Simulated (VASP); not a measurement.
Input of a VASP 6.6.1 run:

The input INCAR:

```
SYSTEM = Cr
PREC = Accurate ; ENCUT = 520
EDIFF = 1E-6 ; ISMEAR = -1
SIGMA = 0.1 ; LREAL = .False.
LASPH = .True. ; NELM = 60
ALGO = Normal ; ISIF = 2
LWAVE = .False. ; LCHARG = .False.
GGA = B5 ; ALDAX = 1.0
AGGAX = 1.0 ; AGGAC = 1.0
ALDAC = 0.0 ; NBANDS = 19
```

File KPOINTS:

```
Automatic mesh
0
Gamma
  12 12 12
  0 0 0
```

The input POSCAR:

```
Cr
1.0
    0.0000000000      2.5175847566      2.5175847566
    2.5175847566      0.0000000000      2.5175847566
    2.5175847566      2.5175847566      0.0000000000
Cr
2
Direct
    0.1250000000      0.1250000000      0.1250000000
    0.8750000000      0.8750000000      0.8750000000
```

Potentials or basis: VASP PAW PBE potentials, release 64 (Cr_pv).

Run with:

```console
$ cat potpaw_PBE.64/Cr_pv/POTCAR > POTCAR
$ mpirun -np 1 vasp_std > vasp.out
```

**Question.** Estimate the band gap on the k mesh.

**Answer.** Zero (band 12 reaches 7.43 eV, above the bottom of band 13 at 6.95 eV).

**Question.** Estimate the pressure.

**Answer.** 9.4 GPa.

Caveat: the PAW data sets were made with another functional, which shifts forces and pressure a little; the run has no spin polarisation. Spin polarisation is off, so any magnetic state and its effect on volume and gap are missing.

Time and hardware: the BLYP single point behind this (2 atoms in its input) needed 22 s of wall time on one MPI rank of Intel Xeon 6975P-C (Granite Rapids). The host was shared with other jobs, which can slow a run.
